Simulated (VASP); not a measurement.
# Sc (I4/mmm) in VASP: further runs, part 2 of 2

VASP 6.6.1. Earlier steps stand in the parts before.

### 3 Single point, PBEsol (strain +0.000 along x and y, -0.030 along z)

INCAR

```
PREC = Accurate ; ENCUT = 520
EDIFF = 1E-6 ; ISMEAR = 0
SIGMA = 0.15 ; LREAL = False
LASPH = True ; NELM = 80
ALGO = Normal ; ISIF = 2
LWAVE = False ; LCHARG = True
GGA = PS ; LELF = True
LVHAR = True ; NBANDS = 12
```

KPOINTS

```
regular mesh
0
Gamma
  18 18 18
```

POSCAR

```
Sc
1.0
    0.0000000000      2.2705000000      2.2023850000
    2.2705000000      0.0000000000      2.2023850000
    2.2705000000      2.2705000000      0.0000000000
Sc
1
Direct
    0.0000000000      0.0000000000      0.0000000000
```

Potentials or basis: VASP PAW PBE potentials, release 64 (Sc_sv).

Started as:

```sh
$ cat potpaw_PBE.64/Sc_sv/POTCAR > POTCAR
$ mpirun -np 1 vasp_std > vasp.out
```

OUTCAR:

```text
PREC = Accurate
   ENCUT = 520
   EDIFF = 1E-6
   ISMEAR = 0
   LREAL = False
   LASPH = True
   NELM = 80
   ISIF = 2
   GGA = PS

 ion  position               nearest neighbor table
   1  0.000  0.000  0.000-

  LATTYP: Found a body centered tetragonal cell.
 ALAT       =     3.2109718934
 C/A-ratio  =     1.3717871555

  Lattice vectors:

 A1 = (   0.0000000000,  -2.2705000000,  -2.2023850000)
 A2 = (   0.0000000000,   2.2705000000,  -2.2023850000)
 A3 = (   2.2705000000,   0.0000000000,   2.2023850000)

Analysis of symmetry for initial positions (statically):
=====================================================================
 Subroutine PRICEL returns:
 Original cell was already a primitive cell.

 Routine SETGRP: Setting up the symmetry group for a
 body centered tetragonal supercell.

 Subroutine GETGRP returns: Found 16 space group operations
 (whereof 16 operations were pure point group operations)
 out of a pool of 16 trial point group operations.

The static configuration has the point symmetry D_4h.

Analysis of symmetry for dynamics (positions and initial velocities):
=====================================================================
 Subroutine PRICEL returns:
 Original cell was already a primitive cell.

 Routine SETGRP: Setting up the symmetry group for a
 body centered tetragonal supercell.

 Subroutine GETGRP returns: Found 16 space group operations
 (whereof 16 operations were pure point group operations)
 out of a pool of 16 trial point group operations.

The dynamic configuration has the point symmetry D_4h.

 Subroutine INISYM returns: Found 16 space group operations
 (whereof 16 operations are pure point group operations),
 and found     1 'primitive' translations

----------------------------------------------------------------------------------------

                                     Primitive cell

  volume of cell :      22.7073

  direct lattice vectors                    reciprocal lattice vectors
     0.000000000  2.270500000  2.202385000    -0.220215811  0.220215811  0.227026610
     2.270500000  0.000000000  2.202385000     0.220215811 -0.220215811  0.227026610
     2.270500000  2.270500000  0.000000000     0.220215811  0.220215811 -0.227026610

  length of vectors
     3.163174029  3.163174029  3.210971893     0.385397313  0.385397313  0.385397313

  position of ions in fractional coordinates (direct lattice)
     0.000000000  0.000000000  0.000000000

  ion indices of the primitive-cell ions
   primitive index   ion index
                 1           1

----------------------------------------------------------------------------------------

 KPOINTS: regular mesh

Automatic generation of k-mesh.
 Grid dimensions read from file:
 generate k-points for:   18   18   18

 Generating k-lattice:

  Cartesian coordinates                     Fractional coordinates (reciprocal lattice)
    -0.012234212  0.012234212  0.012612589     0.055555556  0.000000000  0.000000000
     0.012234212 -0.012234212  0.012612589     0.000000000  0.055555556  0.000000000
     0.012234212  0.012234212 -0.012612589    -0.000000000 -0.000000000  0.055555556

  Length of vectors
     0.021410962  0.021410962  0.021410962

  Shift w.r.t. Gamma in fractional coordinates (k-lattice)
     0.000000000  0.000000000  0.000000000

 Subroutine IBZKPT returns following result:
 ===========================================

 Found    480 irreducible k-points:

 Following reciprocal coordinates:
            Coordinates               Weight
  0.000000  0.000000  0.000000      1.000000
  0.055556  0.000000  0.000000      8.000000
  0.111111  0.000000  0.000000      8.000000
  0.166667  0.000000  0.000000      8.000000
  0.222222 -0.000000  0.000000      8.000000
  0.277778  0.000000  0.000000      8.000000
[... 16 lines left out ...]
 -0.277778  0.055556  0.000000      8.000000
 -0.222222  0.055556  0.000000      8.000000
 [... further k-points ...]
   k-points           NKPTS =    480   k-points in BZ     NKDIM =    480   number of bands    NBANDS=     12
   number of dos      NEDOS =    301   number of ions     NIONS =      1
   total plane-waves  NPLWV =  13824
   dimension x,y,z NGX =    24 NGY =   24 NGZ =   24
   dimension x,y,z NGXF=    48 NGYF=   48 NGZF=   48
   ions per type =               1
   NGX,Y,Z   is equivalent  to a cutoff of  12.61, 12.61, 12.43 a.u.
   NGXF,Y,Z  is equivalent  to a cutoff of  25.23, 25.23, 24.85 a.u.
 SYSTEM =  unknown system
   PREC   = accura    normal or accurate (medium, high low for compatibility)
   ISTART =      0    job   : 0-new  1-cont  2-samecut
   ICHARG =      2    charge: 1-file 2-atom 10-const
   ISPIN  =      1    spin polarized calculation?
   LNONCOLLINEAR =      F non collinear calculations
   LSORBIT =      F    spin-orbit coupling
   LASPH  =      T    aspherical Exc in radial PAW
   ENCUT  =  520.0 eV  38.22 Ry    6.18 a.u.   5.88  5.88  5.97*2*pi/ulx,y,z
   NELM   =     80;   NELMIN=  2; NELMDL= -5     # of ELM steps
   EDIFF  = 0.1E-05   stopping-criterion for ELM
   LREAL  =      F    real-space projection
   EDIFFG = 0.1E-04   stopping-criterion for IOM
   NSW    =      0    number of steps for IOM
   IBRION =     -1    ionic relax: 0-MD 1-quasi-New 2-CG
   NFREE  =      0    steps in history (QN), initial steepest desc. (CG)
   ISIF   =      2    stress and relaxation
   ISYM   =      2    0-nonsym 1-usesym 2-fastsym
   POTIM  = 0.5000    time-step for ionic-motion
   TEBEG  =    0.0;   TEEND  =   0.0 temperature during run
   PSTRESS=    0.0 pullay stress
   NELECT =      11.0000    total number of electrons
   NUPDOWN=      -1.0000    fix difference up-down
   EMIN   =  10.00;   EMAX   =-10.00  energy-range for DOS
   EFERMI =   0.00;   METHOD = LEGACY
   ISMEAR =     0;   SIGMA  =   0.15  broadening in eV -4-tet -1-fermi 0-gaus
   EFERMI_NEDOS =   21; number of points for ismear=-14 and -15
   IALGO  =     38    algorithm
   IMIX   =      4    mixing-type and parameters
     AMIX     =   0.40;   BMIX     =  1.00
     AMIX_MAG =   1.60;   BMIX_MAG =  1.00
  volume/ion in A,a.u.               =      22.71       153.24
  Fermi-wavevector in a.u.,A,eV,Ry     =   1.285732  2.429680 22.491868  1.653106
  Thomas-Fermi vector in A             =   2.417848
   LORBIT       =      0    0 simple, 1 ext, 2 COOP (PROOUT), +10 PAW based schemes
   GGA     = PS    functional components
   LHFCALC =     F    Hartree Fock is set to
   AEXX    =    0.0000 exact exchange contribution
   IVDW    =     0    specifies the selected vdW correction
   LEPSILON=     F    determine dielectric tensor
   LRPA    =     F    only Hartree local field effects (RPA)
 non-spin polarized calculation
 Gauss-broadening in eV      SIGMA  =   0.15
  energy-cutoff  :      520.00
  volume of cell :       22.71
 maximum number of plane-waves:       628
   NGX = 11   NGY = 11   NGZ = 11

 number of electron      11.0000001 magnetization

 Free energy of the ion-electron system (eV)
  ---------------------------------------------------
  ext. energy  EPLUGINS =         0.00000000
  ---------------------------------------------------
  free energy    TOTEN  =        -6.56177766 eV

  energy without entropy =       -6.54223383  energy(sigma->0) =       -6.55200574

 E-fermi :   4.1298     XC(G=0): -10.3270

 val. band max:        4.1287432593   @ k =  -0.2222   0.2778   0.1667
 cond. band min:       4.1336935030   @ k =  -0.2778   0.2222   0.5000
 fundamental gap:      0.0049502437
 Fermi energy:         4.1298455841

 k-point     1 :       0.0000    0.0000    0.0000
  band No.  band energies     occupation
      1     -44.8775      2.00000
      2     -23.3258      2.00000
      3     -23.3257      2.00000
      4     -23.3257      2.00000
      5      -1.2198      2.00000
      6       5.7495      0.00000
      7       5.7495      0.00000
      8       5.9587      0.00000
      9       7.2287      0.00000
     10       7.4767      0.00000
     11      17.1176      0.00000
     12      20.6151      0.00000
[... 331 lines left out ...]
 k-point    24 :      -0.2222    0.0556    0.0000
  band No.  band energies     occupation
      1     -44.8358      2.00000
      2     -23.5776      2.00000
      3     -23.3718      2.00000
      4     -23.3577      2.00000
      5       0.2810      2.00000
      6       4.9203      0.00000
      7       6.0169      0.00000
      8       6.0994      0.00000
      9       7.1020      0.00000
     10       7.6365      0.00000
     11      15.5911      0.00000
     12      17.8555      0.00000

 [... further k-points ...]
[... 5 lines left out ...]
  --------------------------------------------------------------------------------------
  -------------------------------------------------------------------------------------
  Total        0.2743291      0.2743291      0.3989137      0.0000000      0.0000000      0.0000000
  in kB       19.3560268     19.3560268     28.1464251      0.0000000      0.0000000      0.0000000
  external PRESSURE =      22.2861596 kB  Pullay stress =       0.0000000 kB

 VOLUME and BASIS-vectors are now :
 -----------------------------------------------------------------------------
  energy-cutoff  :      520.00
  volume of cell :       22.71
      direct lattice vectors                 reciprocal lattice vectors
     0.000000000  2.270500000  2.202385000    -0.220215811  0.220215811  0.227026610
     2.270500000  0.000000000  2.202385000     0.220215811 -0.220215811  0.227026610
     2.270500000  2.270500000  0.000000000     0.220215811  0.220215811 -0.227026610

 POSITION                                       TOTAL-FORCE (eV/Angst)
 -----------------------------------------------------------------------------------
      0.00000      0.00000      0.00000        -0.000000     -0.000000      0.000000
 -----------------------------------------------------------------------------------
    total drift:                               -0.000000      0.000000      0.000000

  FREE ENERGIE OF THE ION-ELECTRON SYSTEM (eV)
  ---------------------------------------------------
  free  energy   TOTEN  =        -6.5617776582 eV

  energy  without entropy=       -6.5422338281  energy(sigma->0) =       -6.55200574
```

OSZICAR:

```text
N       E                     dE             d eps       ncg     rms          rms(c)
DAV:   1     0.725370694581E+02    0.72537E+02   -0.50722E+03 11568   0.907E+02
DAV:   2    -0.586005758715E+01   -0.78397E+02   -0.76769E+02 11540   0.283E+02
DAV:   3    -0.723827129093E+01   -0.13782E+01   -0.13479E+01 15016   0.498E+01
DAV:   4    -0.725974323209E+01   -0.21472E-01   -0.21453E-01 14492   0.495E+00
DAV:   5    -0.726006884261E+01   -0.32561E-03   -0.32561E-03 15352   0.579E-01    0.601E+00
DAV:   6    -0.664596205242E+01    0.61411E+00   -0.91907E-01 17416   0.139E+01    0.179E+00
DAV:   7    -0.656692215868E+01    0.79040E-01   -0.17673E-01 18324   0.581E+00    0.519E-01
DAV:   8    -0.656212710403E+01    0.47951E-02   -0.11047E-02 13484   0.150E+00    0.149E-01
DAV:   9    -0.656177741458E+01    0.34969E-03   -0.13390E-03 17488   0.551E-01    0.234E-02
DAV:  10    -0.656177825502E+01   -0.84044E-06   -0.38567E-05 17732   0.763E-02    0.537E-03
DAV:  11    -0.656177765818E+01    0.59683E-06   -0.19228E-06 15180   0.210E-02
   1 F= -.65617777E+01 E0= -.65520057E+01  d E =-.195438E-01
```

Run time: 30 s. Hardware: 1 thread of Intel Xeon 6975P-C (Granite Rapids), shared host; peak memory 0.24 GiB.

Results:

* Free energy: -6.5618 eV
* Pressure: 2.2 GPa
* Band gap on the k mesh: zero (an odd number of electrons rules out a gap without spin polarisation)

Stress tensor (GPa, compression positive):
```
1.94 0.00 0.00
0.00 1.94 0.00
0.00 0.00 2.81
```

Levels at points of the mesh, in eV from the Fermi level:
```csv
k point,band 2,band 3,band 4,band 5,band 6,band 7,band 8,band 9
"(0.00, 0.00, 0.00)",-27.46,-27.46,-27.46,-5.35,1.62,1.62,1.83,3.10
"(0.50, 0.00, 0.00)",-27.99,-27.53,-27.51,-1.88,0.41,1.43,1.68,4.18
"(0.50, 0.50, 0.00)",-27.95,-27.66,-27.66,-1.68,-0.81,2.54,4.23,4.51
"(0.50, 0.00, 0.50)",-27.95,-27.65,-27.62,-1.72,-0.73,2.07,4.23,4.42
```

Caveat: the cell differs from its parent crystal (strain +0.000 along x and y, -0.030 along z); the PAW data sets were made with another functional, which shifts forces and pressure a little.

### 4 Single point, PBEsol (strain -0.015 along x and y, +0.000 along z)

INCAR

```
  PREC = Accurate
  ENCUT = 520
  EDIFF = 1E-6
  ISMEAR = 0
  SIGMA = 0.15
  LREAL = False
  LASPH = True
  NELM = 100
  ALGO = Fast
  ISIF = 2
  LWAVE = False
  LCHARG = True
  GGA = PS
  LELF = True
  LVHAR = True
  NBANDS = 12
```

KPOINTS

```
Automatic mesh
0
Gamma
  18 18 18
```

POSCAR

```
Sc
1.0
    0.0000000000      2.2364425000      2.2705000000
    2.2364425000      0.0000000000      2.2705000000
    2.2364425000      2.2364425000      0.0000000000
Sc
1
Direct
    0.0000000000      0.0000000000      0.0000000000
```

Started as:

```sh
$ cat potpaw_PBE.64/Sc_sv/POTCAR > POTCAR
$ mpirun -np 1 vasp_std > vasp.out
```

Run time: 37 s. Hardware: 1 thread of Intel Xeon 6975P-C (Granite Rapids), shared host; peak memory 0.24 GiB.

The run converged. Its results:

```
Free energy            : -6.5628 eV
Pressure               : 2.2 GPa
Band gap on the k mesh : zero (an odd number of electrons rules out a gap without spin polarisation)
```

Stress tensor (GPa, compression positive):
```
2.31 0.00 0.00
0.00 2.31 0.00
0.00 0.00 1.83
```

Levels at points of the mesh, in eV from the Fermi level:
```csv
k point,band 1,band 2,band 3,band 4,band 5,band 6,band 7,band 8,band 9,band 10
"(0.00, 0.00, 0.00)",-49.01,-27.45,-27.45,-27.45,-5.35,1.62,1.72,1.72,3.16,3.29
"(0.50, 0.00, 0.00)",-48.92,-27.98,-27.53,-27.52,-1.88,0.41,1.50,1.62,4.21,4.26
"(0.50, 0.50, 0.00)",-48.90,-27.95,-27.63,-27.63,-1.72,-0.73,2.07,4.24,4.50,4.50
"(0.50, 0.00, 0.50)",-48.89,-27.95,-27.65,-27.64,-1.70,-0.77,2.30,4.23,4.46,4.55
```

Caveat: the cell differs from its parent crystal (strain -0.015 along x and y, +0.000 along z); the PAW data sets were made with another functional, which shifts forces and pressure a little.

### 5 Single point, PBEsol (strain +0.000 along x and y, -0.015 along z)

INCAR

```
  PREC = Accurate
  ENCUT = 520
  EDIFF = 1E-7
  ISMEAR = 0
  SIGMA = 0.15
  LREAL = False
  LASPH = True
  NELM = 80
  ALGO = Normal
  ISIF = 2
  LWAVE = False
  LCHARG = False
  GGA = PS
  NBANDS = 12
```

KPOINTS

```
regular mesh
0
Gamma
  18 18 18
```

POSCAR

```
Sc
1.0
    0.0000000000      2.2705000000      2.2364425000
    2.2705000000      0.0000000000      2.2364425000
    2.2705000000      2.2705000000      0.0000000000
Sc
1
Direct
    0.0000000000      0.0000000000      0.0000000000
```

Started as:

```sh
$ cat potpaw_PBE.64/Sc_sv/POTCAR > POTCAR
$ mpirun -np 1 vasp_std > vasp.out
```

It took 32 s on 1 thread of Intel Xeon 6975P-C (Granite Rapids), shared host; peak memory 0.24 GiB.

Results (log left out):

```
Free energy            : -6.5668 eV
Pressure               : 1.3 GPa
Band gap on the k mesh : zero (an odd number of electrons rules out a gap without spin polarisation)
```

Stress tensor (GPa, compression positive):
```
1.17 0.00 0.00
0.00 1.17 0.00
0.00 0.00 1.62
```

Levels at points of the mesh, in eV from the Fermi level:
| k point | band 3 | band 4 | band 5 | band 6 | band 7 | band 8 |
| --- | --- | --- | --- | --- | --- | --- |
| (0.00, 0.00, 0.00) | -27.51 | -27.51 | -5.32 | 1.63 | 1.63 | 1.74 |
| (0.50, 0.00, 0.00) | -27.58 | -27.57 | -1.86 | 0.37 | 1.48 | 1.60 |
| (0.50, 0.50, 0.00) | -27.69 | -27.69 | -1.66 | -0.75 | 2.31 | 4.16 |
| (0.50, 0.00, 0.50) | -27.69 | -27.67 | -1.68 | -0.72 | 2.08 | 4.16 |

Caveat: the cell differs from its parent crystal (strain +0.000 along x and y, -0.015 along z); the PAW data sets were made with another functional, which shifts forces and pressure a little.

### 6 The runs side by side

| cell | gap on the mesh (eV) | pressure (GPa) |
| --- | --- | --- |
| a = 3.212, b = 3.212, c = 3.115 Å, angles 61.0, 61.0, 58.0°, 1 atom | none | 2.3 |
| a = 3.163, b = 3.163, c = 3.211 Å, angles 59.5, 59.5, 61.0°, 1 atom | none | 2.2 |
| a = 3.187, b = 3.187, c = 3.163 Å, angles 60.3, 60.3, 59.5°, 1 atom | none | 2.2 |
| a = 3.187, b = 3.187, c = 3.211 Å, angles 59.8, 59.8, 60.5°, 1 atom | none | 1.3 |

Alike in all rows: task single point; level PBEsol; potentials or basis VASP PAW PBE potentials, release 64 (Sc_sv); no spin polarisation; k mesh 18 × 18 × 18; cutoff (eV) 520; smearing gaussian 0.15 eV.

Caveats: the PAW data sets were made with another functional, which shifts forces and pressure a little.

Total energies depend on the potentials used, so only differences within one code and one set of settings carry meaning.
